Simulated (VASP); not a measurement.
Here is a VASP 6.6.1 calculation.

The input INCAR:

```
ALGO = Normal ; EDIFF = 1E-7
ENCUT = 520 ; GGA = PE
ISIF = 2 ; ISMEAR = -1
LASPH = True ; LCHARG = False
LREAL = False ; LWAVE = False
NBANDS = 24 ; NELM = 100
PREC = Accurate ; SIGMA = 0.1
```

The input KPOINTS:

```
k-points
0
Gamma
  15 15 4
```

Contents of POSCAR:

```
Os
1.0
    2.7787813080      0.0000000000      0.0000000000
   -1.3893906540      2.4064952043      0.0000000000
    0.0000000000      0.0000000000      8.9200378493
Os
4
Direct
    1.0000000000      1.0000000000      0.0000000000
    1.0000000000      0.0000000000      0.5000000000
    0.3333333333      0.6666666667      0.2500000000
    0.6666666667      0.3333333333      0.7500000000
```

Potentials or basis: VASP PAW PBE potentials, release 64 (Os).

Run with:

```sh
$ cat potpaw_PBE.64/Os/POTCAR > POTCAR
$ mpirun -np 1 vasp_std > vasp.out
```

(1) Estimate the pressure.

(2) Predict the band gap on the k mesh.

Answers

(1) -14.5 GPa.

(2) zero (bands 16 and 17 overlap by 3.23 eV).

Caveat: the cell stands under tension; spin-orbit coupling is left out, which moves the levels of the heavy elements.

The PBE single point behind this (4 atoms in its input) took 3 min (wall time) on one MPI rank of AMD EPYC 7R43 (Zen 3). The host was shared with other jobs, which can slow a run.
